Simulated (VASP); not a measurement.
# Hf16HN16 (a cell with a defect) in VASP: single point with PBE

Aim: the single point of Hf16HN16 (a cell with a defect) with PBE.

Program: VASP 6.6.1. These are calculated values, not measurements. Logs are shortened: lines on timing, memory, paths and dates and some standing lists are left out, and cuts for length are marked.

### 1 The cell of the first run

The cell holds a defect, 33 atoms: a = 7.877 Å, b = 7.877 Å, c = 7.877 Å, α = 109.47°, β = 109.47°, γ = 109.47°.

### 2 Single point, PBE

INCAR

```
SYSTEM = Hf16HN16
ALGO = Normal
EDIFF = 1E-6
ENCUT = 520
GGA = PE
ISIF = 2
ISMEAR = 1
LASPH = .True.
LCHARG = .False.
LREAL = Auto
LWAVE = .False.
NBANDS = 142
NELM = 60
PREC = Accurate
SIGMA = 0.1
```

KPOINTS

```
k-points
0
Gamma
  2 2 2
  0 0 0
```

POSCAR

```
Hf16HN16
1.0
   -4.5478633500      4.5478633500      4.5478633500
    4.5478633500     -4.5478633500      4.5478633500
    4.5478633500      4.5478633500     -4.5478633500
Hf N H
16 16 1
Direct
    0.0001784354     -0.0003471960      0.0013211699
    0.0006976903      0.2527014142      0.7529248872
    0.0006442586      0.5030826179      0.5026498872
    0.0001054341      0.7516916708      0.2493789749
    0.2532284749     -0.0000116538      0.7527058833
    0.2478370420      0.2473503299      0.4978969960
    0.2532436468      0.5029185848      0.2490128689
    0.2507480793      0.7462834168     -0.0035097800
    0.5034570795     -0.0007793770      0.5022852105
    0.5031649643      0.2523986346      0.2489441553
    0.4967818569      0.4965527383     -0.0009175737
    0.4968883905      0.7494204944      0.7466148911
    0.7520641534     -0.0011576865      0.2493038846
    0.7473064247      0.2499651842     -0.0037938695
    0.7501385238      0.4964701721      0.7467706786
    0.7474542963      0.7471559144      0.4995809736
    0.0003382907     -0.0002822204      0.5195501312
    0.0002231817      0.2695209609      0.2494695668
    0.0002339560      0.5031905807      0.0026724638
    0.0001904191      0.7526081451      0.7529190603
    0.2702496547     -0.0003062977      0.2494530756
    0.2471383622      0.2464432006     -0.0001265429
    0.2498961408      0.4960795491      0.7458378229
    0.2471001025      0.7499318334      0.4963000922
    0.5038750780     -0.0002710064      0.0027031375
    0.4968083529      0.2492654050      0.7459051073
    0.4967342521      0.4960371116      0.4990052087
    0.5036754238      0.7528095584      0.2494965026
    0.7533132015     -0.0004638442      0.7529518230
    0.7506402979      0.2465885436      0.4963142747
    0.7533410167      0.5029772937      0.2494795715
    0.7303390063      0.7296744085     -0.0206966421
    0.0001264330     -0.0005808222      0.2495740115
```

Potentials or basis: VASP PAW PBE potentials, release 64 (Hf_pv, N, H).

Started as:

```console
$ cat potpaw_PBE.64/Hf_pv/POTCAR potpaw_PBE.64/N/POTCAR potpaw_PBE.64/H/POTCAR > POTCAR
$ mpirun -np 1 vasp_std > vasp.out
```

OUTCAR:

```text
SYSTEM = Hf16HN16
   EDIFF = 1E-6
   ENCUT = 520
   GGA = PE
   ISIF = 2
   ISMEAR = 1
   LASPH = .True.
   LREAL = Auto
   NELM = 60
   PREC = Accurate

 ion  position               nearest neighbor table
   1  0.000  1.000  0.001-  33 1.96  29 2.25  22 2.25  20 2.25  32 2.36  18 2.36  21 2.36   4 3.19
                            13 3.19   6 3.19   2 3.23   5 3.23  16 3.23  10 3.24  15 3.24  14 3.24
   2  0.001  0.253  0.753-  17 2.21  22 2.27  23 2.27  29 2.28  19 2.28  30 2.28   8 3.17  15 3.18
                            11 3.19   7 3.19  14 3.19   9 3.20   3 3.22   1 3.23   6 3.23  13 3.24
   3  0.001  0.503  0.503-  18 2.22  23 2.27  24 2.27  20 2.28  30 2.28  31 2.28   8 3.18  15 3.18
                            12 3.19   5 3.20  16 3.20  10 3.20   2 3.22   4 3.23   6 3.23  13 3.24
   4  0.000  0.752  0.249-  33 1.95  19 2.25  31 2.25  24 2.25  32 2.36  17 2.36  21 2.36  13 3.18
                             6 3.19   1 3.19  14 3.23   3 3.23   7 3.23  15 3.23  16 3.23  11 3.24
   5  0.253  1.000  0.753-  17 2.21  22 2.27  26 2.27  24 2.28  20 2.28  25 2.28  14 3.18  12 3.18
                            10 3.19  11 3.19   3 3.20   8 3.20   9 3.22   1 3.23   6 3.23   4 3.24
   6  0.248  0.247  0.498-  33 1.95  23 2.25  26 2.25  27 2.26  17 2.35  18 2.36  21 2.36   4 3.19
                            13 3.19   1 3.19  11 3.22  12 3.23   2 3.23   5 3.23  15 3.23   3 3.23
   7  0.253  0.503  0.249-  18 2.22  22 2.27  19 2.27  28 2.27  24 2.28  27 2.28  11 3.17  16 3.18
                             8 3.19   2 3.19   9 3.19  12 3.20  10 3.22   4 3.23   1 3.24   6 3.24
   8  0.251  0.746  0.996-  21 2.22  28 2.27  19 2.27  23 2.27  25 2.28  20 2.28   2 3.17   3 3.18
                            11 3.19   7 3.19  12 3.19   5 3.20  15 3.22  13 3.22   4 3.24   1 3.24
   9  0.503  0.999  0.502-  21 2.22  28 2.27  24 2.27  29 2.27  26 2.28  30 2.28  14 3.18  12 3.18
[... 16 lines left out ...]
  18  0.000  0.270  0.249-   3 2.22  14 2.22   7 2.22   1 2.36   6 2.36  13 2.36
  19  0.000  0.503  0.003-   4 2.25  15 2.27   7 2.27  14 2.27   8 2.27   2 2.28
  20  0.000  0.753  0.753-   1 2.25  15 2.27   3 2.28   8 2.28  16 2.28   5 2.28
  21  0.270  1.000  0.249-  10 2.21   9 2.22   8 2.22   4 2.36   1 2.36   6 2.36
  22  0.247  0.246  1.000-   1 2.25  10 2.27   7 2.27   2 2.27   5 2.27  11 2.28
[... 8 lines left out ...]
  31  0.753  0.503  0.249-   4 2.25  10 2.27  16 2.28  14 2.28   3 2.28  11 2.28
  32  0.730  0.730  0.979-  15 2.21  12 2.21  11 2.22  13 2.36   1 2.36   4 2.36
  33  0.000  0.999  0.250-   4 1.95  13 1.95   6 1.95   1 1.96

  LATTYP: Found a body centered cubic cell.
 ALAT       =     9.0957267000

  Lattice vectors:

 A1 = (  -4.5478633500,   4.5478633500,   4.5478633500)
 A2 = (   4.5478633500,  -4.5478633500,   4.5478633500)
 A3 = (   4.5478633500,   4.5478633500,  -4.5478633500)

Analysis of symmetry for initial positions (statically):
=====================================================================
 Subroutine PRICEL returns:
 Original cell was already a primitive cell.

 Routine SETGRP: Setting up the symmetry group for a
 body centered cubic supercell.

 Subroutine GETGRP returns: Found  1 space group operations
 (whereof  1 operations were pure point group operations)
 out of a pool of 48 trial point group operations.

The static configuration has the point symmetry C_1 .

Analysis of symmetry for dynamics (positions and initial velocities):
=====================================================================
 Subroutine PRICEL returns:
 Original cell was already a primitive cell.

 Routine SETGRP: Setting up the symmetry group for a
 body centered cubic supercell.

 Subroutine GETGRP returns: Found  1 space group operations
 (whereof  1 operations were pure point group operations)
 out of a pool of 48 trial point group operations.

The dynamic configuration has the point symmetry C_1 .

 Subroutine INISYM returns: Found  1 space group operations
 (whereof  1 operations are pure point group operations),
 and found     1 'primitive' translations

----------------------------------------------------------------------------------------

                                     Primitive cell

  volume of cell :     376.2549

  direct lattice vectors                    reciprocal lattice vectors
    -4.547863350  4.547863350  4.547863350     0.000000000  0.109941738  0.109941738
     4.547863350 -4.547863350  4.547863350     0.109941738  0.000000000  0.109941738
     4.547863350  4.547863350 -4.547863350     0.109941738  0.109941738  0.000000000

  length of vectors
     7.877130388  7.877130388  7.877130388     0.155481097  0.155481097  0.155481097

  position of ions in fractional coordinates (direct lattice)
     0.000178435  0.999652804  0.001321170
     0.000697690  0.252701414  0.752924887
     0.000644259  0.503082618  0.502649887
     0.000105434  0.751691671  0.249378975
     0.253228475  0.999988346  0.752705883
     0.247837042  0.247350330  0.497896996
[... 25 lines left out ...]
     0.730339006  0.729674409  0.979303358
     0.000126433  0.999419178  0.249574012

  ion indices of the primitive-cell ions
[... 54 lines left out ...]
     0.000000000  0.000000000  0.000000000

 Subroutine IBZKPT returns following result:
 ===========================================

 Found      8 irreducible k-points:

 Following reciprocal coordinates:
            Coordinates               Weight
  0.000000  0.000000  0.000000      1.000000
  0.500000  0.000000  0.000000      1.000000
  0.000000  0.500000  0.000000      1.000000
  0.000000  0.000000  0.500000      1.000000
  0.500000  0.000000  0.500000      1.000000
  0.500000  0.500000  0.000000      1.000000
  0.000000  0.500000  0.500000      1.000000
  0.500000  0.500000  0.500000      1.000000
   k-points           NKPTS =      8   k-points in BZ     NKDIM =      8   number of bands    NBANDS=    142
   number of dos      NEDOS =    301   number of ions     NIONS =     33
   total plane-waves  NPLWV = 216000
   dimension x,y,z NGX =    60 NGY =   60 NGZ =   60
   dimension x,y,z NGXF=   120 NGYF=  120 NGZF=  120
   ions per type =              16  16   1
   NGX,Y,Z   is equivalent  to a cutoff of  12.66, 12.66, 12.66 a.u.
   NGXF,Y,Z  is equivalent  to a cutoff of  25.33, 25.33, 25.33 a.u.
 SYSTEM =  Hf16HN16
   PREC   = accura    normal or accurate (medium, high low for compatibility)
   ISTART =      0    job   : 0-new  1-cont  2-samecut
   ICHARG =      2    charge: 1-file 2-atom 10-const
   ISPIN  =      1    spin polarized calculation?
   LNONCOLLINEAR =      F non collinear calculations
   LSORBIT =      F    spin-orbit coupling
   LASPH  =      T    aspherical Exc in radial PAW
   ENCUT  =  520.0 eV  38.22 Ry    6.18 a.u.  14.65 14.65 14.65*2*pi/ulx,y,z
   NELM   =     60;   NELMIN=  2; NELMDL= -5     # of ELM steps
   EDIFF  = 0.1E-05   stopping-criterion for ELM
   LREAL  =      T    real-space projection
   EDIFFG = 0.1E-04   stopping-criterion for IOM
   NSW    =      0    number of steps for IOM
   IBRION =     -1    ionic relax: 0-MD 1-quasi-New 2-CG
   NFREE  =      0    steps in history (QN), initial steepest desc. (CG)
   ISIF   =      2    stress and relaxation
   ISYM   =      2    0-nonsym 1-usesym 2-fastsym
   POTIM  = 0.5000    time-step for ionic-motion
   TEBEG  =    0.0;   TEEND  =   0.0 temperature during run
   PSTRESS=    0.0 pullay stress
   NELECT =     241.0000    total number of electrons
   NUPDOWN=      -1.0000    fix difference up-down
   EMIN   =  10.00;   EMAX   =-10.00  energy-range for DOS
   EFERMI =   0.00;   METHOD = LEGACY
   ISMEAR =     1;   SIGMA  =   0.10  broadening in eV -4-tet -1-fermi 0-gaus
   EFERMI_NEDOS =   21; number of points for ismear=-14 and -15
   IALGO  =     38    algorithm
   IMIX   =      4    mixing-type and parameters
     AMIX     =   0.40;   BMIX     =  1.00
     AMIX_MAG =   1.60;   BMIX_MAG =  1.00
  volume/ion in A,a.u.               =      11.40        76.94
  Fermi-wavevector in a.u.,A,eV,Ry     =   1.411193  2.666768 27.095539  1.991466
  Thomas-Fermi vector in A             =   2.533070
   LORBIT       =      0    0 simple, 1 ext, 2 COOP (PROOUT), +10 PAW based schemes
   GGA     = PE    functional components
   LHFCALC =     F    Hartree Fock is set to
   AEXX    =    0.0000 exact exchange contribution
   IVDW    =     0    specifies the selected vdW correction
   LEPSILON=     F    determine dielectric tensor
   LRPA    =     F    only Hartree local field effects (RPA)
 non-spin polarized calculation
 Methfessel and Paxton  Order N= 1 SIGMA  =   0.10
  energy-cutoff  :      520.00
  volume of cell :      376.25
 maximum number of plane-waves:     10192
 NGX is ok and might be reduce to    60
   NGX = 29   NGY = 29   NGZ = 29

 number of electron     240.9999995 magnetization

 Free energy of the ion-electron system (eV)
  ---------------------------------------------------
  ext. energy  EPLUGINS =         0.00000000
  ---------------------------------------------------
  free energy    TOTEN  =      -349.61947237 eV

  energy without entropy =     -349.63544714  energy(sigma->0) =     -349.62479729

 E-fermi :   8.2465     XC(G=0): -12.6560

 val. band max:        8.1808515818   @ k =   0.0000   0.0000   0.5000
 cond. band min:       8.3109034339   @ k =   0.0000   0.5000   0.0000
 fundamental gap:      0.1300518521
 Fermi energy:         8.2465023719

 k-point     1 :       0.0000    0.0000    0.0000
  band No.  band energies     occupation
      1     -23.8032      2.00000
      2     -23.7578      2.00000
      3     -23.7577      2.00000
      4     -23.6792      2.00000
      5     -23.6575      2.00000
      6     -23.6574      2.00000
[... 1069 lines left out ...]
    131      10.4273      0.00000
    132      10.8893      0.00000
 [bands above 132 left out]

------------------------ aborting loop because EDIFF is reached ----------------------------------------

  FORCE on cell =-STRESS in cart. coord.  units (eV):
  Direction    XX          YY          ZZ          XY          YZ          ZX
  --------------------------------------------------------------------------------------
  -------------------------------------------------------------------------------------
  Total        0.9237491      0.9008093      0.8797201      0.0860481     -0.0113161     -0.0174590
  in kB        3.9335295      3.8358467      3.7460440      0.3664121     -0.0481865     -0.0743444
  external PRESSURE =       3.8384734 kB  Pullay stress =       0.0000000 kB

 VOLUME and BASIS-vectors are now :
 -----------------------------------------------------------------------------
  energy-cutoff  :      520.00
  volume of cell :      376.25
      direct lattice vectors                 reciprocal lattice vectors
    -4.547863350  4.547863350  4.547863350     0.000000000  0.109941738  0.109941738
     4.547863350 -4.547863350  4.547863350     0.109941738  0.000000000  0.109941738
     4.547863350  4.547863350 -4.547863350     0.109941738  0.109941738  0.000000000

 POSITION                                       TOTAL-FORCE (eV/Angst)
 -----------------------------------------------------------------------------------
      4.55148     -4.53946      4.54109         0.012487      0.011324     -0.004244
      4.57028      2.27812     -2.27177        -0.011105      0.000436      0.001019
      4.57100      0.00096      0.00490        -0.021517     -0.000377     -0.000516
      4.55225     -2.28397      2.28493        -0.008025      0.005206     -0.000283
      6.81937      0.02704      2.27626         0.001285     -0.010224      0.000110
      2.26215      2.26658     -0.01232        -0.002823     -0.003578      0.003216
[... 25 lines left out ...]
      4.45072      4.45676      2.18620        -0.001332     -0.002663     -0.009398
      5.67968     -3.40962      3.41077        -0.003850     -0.006388      0.014577
 -----------------------------------------------------------------------------------
    total drift:                               -0.004074     -0.000151      0.001868

  FREE ENERGIE OF THE ION-ELECTRON SYSTEM (eV)
  ---------------------------------------------------
  free  energy   TOTEN  =      -349.6194723655 eV

  energy  without entropy=     -349.6354471365  energy(sigma->0) =     -349.62479729
```

It took 21 min on 1 thread of Intel Xeon Platinum 8259CL at 2.50GHz (Skylake/Cascade Lake), shared host; peak memory 0.66 GiB.

Results:

- Free energy: -349.6195 eV
- Pressure: 0.4 GPa
- Largest force: 0.022 eV/Å
- Band gap on the k mesh: zero (an odd number of electrons rules out a gap without spin polarisation)

Forces in eV/Å, atoms in the order of the input:
```
Hf   0.012  0.011 -0.004
Hf  -0.011  0.000  0.001
Hf  -0.022  0.000 -0.001
Hf  -0.008  0.005  0.000
Hf   0.001 -0.010  0.000
Hf  -0.003 -0.004  0.003
Hf   0.003 -0.003 -0.018
Hf   0.018 -0.002 -0.001
Hf   0.002 -0.021 -0.002
Hf  -0.003  0.003 -0.018
Hf  -0.004 -0.003  0.013
Hf  -0.002  0.016 -0.002
Hf   0.002 -0.006  0.002
Hf   0.001  0.020 -0.001
Hf   0.014  0.000 -0.002
Hf   0.002  0.002  0.012
N    0.002  0.001 -0.008
N    0.007 -0.007  0.007
N   -0.006 -0.003  0.003
N   -0.003  0.001 -0.002
N   -0.005  0.007  0.006
N    0.001  0.001  0.002
N    0.003 -0.002 -0.004
N    0.005  0.003  0.004
N   -0.003 -0.006  0.002
N   -0.004  0.002 -0.004
N   -0.003 -0.003  0.005
N   -0.006  0.008 -0.001
N    0.001 -0.004 -0.002
N    0.003  0.005  0.002
N    0.009 -0.006 -0.001
N   -0.001 -0.003 -0.009
H   -0.004 -0.006  0.015
```

Levels at points of the mesh, in eV from the Fermi level:
```
           k point  band 118  band 119  band 120  band 121  band 122  band 123  band 124  band 125
(0.00, 0.00, 0.00)     -0.39     -0.39      1.29      1.29      1.56      1.56      1.57      1.58
(0.50, 0.00, 0.00)     -0.85     -0.47     -0.11     -0.07      0.07      0.12      0.26      0.26
(0.00, 0.50, 0.00)     -0.85     -0.47     -0.11     -0.07      0.06      0.13      0.25      0.26
(0.00, 0.00, 0.50)     -0.85     -0.46     -0.11     -0.07      0.07      0.12      0.26      0.26
(0.50, 0.00, 0.50)     -0.85     -0.47     -0.11     -0.07      0.06      0.13      0.26      0.26
(0.50, 0.50, 0.00)     -0.85     -0.47     -0.12     -0.07      0.07      0.12      0.25      0.27
(0.00, 0.50, 0.50)     -0.85     -0.46     -0.11     -0.07      0.07      0.12      0.25      0.26
(0.50, 0.50, 0.50)     -2.38     -0.51      0.75      0.79      0.80      1.00      1.00      1.26
```

Caveat: the k points lie up to 0.49 Å⁻¹ apart, too coarse for converged energies and pressures of a metal; spin-orbit coupling is left out, which moves the levels of the heavy elements.

The gap in the log of VASP goes by the Fermi energy; the results here count the filled bands.